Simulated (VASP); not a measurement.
## MoS2: single point with PBE+D3(BJ)

The system is MoS2, a slab with vacuum.

```xyz
3
Lattice="3.1348 0.0000 0.0000 -1.5674 2.7148 0.0000 0.0000 0.0000 18.7190" Properties=species:S:1:pos:R:3 pbc="T T T"
Mo    0.0000    0.0000    5.6095
S     0.0000    1.8099    7.2190
S     1.5674    0.9049    4.0000
```

| Property | Result |
| --- | --- |
| Program | VASP 6.6.1 |
| Task | single point |
| Functional | PBE |
| Dispersion | D3(BJ) |
| Potentials or basis | VASP PAW PBE potentials, release 64 (Mo_sv, S) |
| Cutoff | 400 eV |
| k mesh | 9 × 9 × 1 |
| Occupations | gaussian, width 0.1 eV |
| Spin | no spin polarisation |

- Largest force: 0.036 eV/Å
- Band gap on the k mesh: zero (bands 13 and 14 overlap by 0.48 eV)
- Dispersion energy per atom: -0.321 eV

Forces in eV/Å, atoms in the order of the input:
```
Mo   0.000  0.000  0.000
S    0.000  0.000 -0.036
S    0.000  0.000  0.036
```

Levels at points of the mesh, in eV from the Fermi level:
| k point | band 11 | band 12 | band 13 | band 14 | band 15 | band 16 |
| --- | --- | --- | --- | --- | --- | --- |
| (0.00, 0.00, 0.00) | -1.07 | -0.76 | -0.76 | 0.02 | 0.02 | 3.30 |

Wall time 120 s on 1 thread of Intel(R) Xeon(R) Platinum 8375C CPU @ 2.90GHz (Ice Lake), on a shared host, peak memory 0.25 GiB.
